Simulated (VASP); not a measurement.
Set up this calculation in VASP 6.6.1, as the native input.

* Task: single point
* Functional: PBE
* Potentials or basis: VASP PAW PBE potentials, release 64 (Cs_sv)
* Cutoff: 520 eV
* k mesh: 7 × 7 × 2
* Occupations: fermi-dirac, width 0.05 eV
* Spin: no spin polarisation
* Dipole correction: no
* Further INCAR settings: ALGO = Normal; EDIFF = 1e-06; NBANDS = 26

The structure of Cs lies in POSCAR:

```
Cs
1.0
    4.0464251738      0.0000000000      0.0000000000
   -2.0232125869      3.5043069950      0.0000000000
    0.0000000000      0.0000000000     13.1508818147
Cs
4
Direct
    0.0000000000      0.0000000000      0.0000000000
    0.0000000000      0.0000000000      0.5000000000
    0.3333333333      0.6666666667      0.2500000000
    0.6666666667      0.3333333333      0.7500000000
```

This isn't the form of Cs at room conditions, which is bcc.

These files were run (other wordings do the same):

INCAR

```
SYSTEM = Cs
ALGO = Normal
EDIFF = 1E-6
ENCUT = 520
GGA = PE
ISIF = 2
ISMEAR = -1
LASPH = .True.
LCHARG = .False.
LREAL = .False.
LWAVE = .False.
NBANDS = 26
NELM = 60
PREC = Accurate
SIGMA = 0.05
```

KPOINTS

```
k-points
0
Gamma
  7 7 2
  0 0 0
```

Potentials or basis: VASP PAW PBE potentials, release 64 (Cs_sv).

The run is started by

```console
$ cat potpaw_PBE.64/Cs_sv/POTCAR > POTCAR
$ mpirun -np 1 vasp_std > vasp.out
```

Results of the run:

```
Pressure               : 5.8 GPa
Band gap on the k mesh : zero (bands 18 and 19 overlap by 0.79 eV)
```

Caveat: the cell stands under pressure; spin-orbit coupling is left out, which moves the levels of the heavy elements.

Wall time 36 s on 1 thread of Intel(R) Xeon(R) 6975P-C (Granite Rapids), with other jobs on the host, peak memory 0.3 GiB.
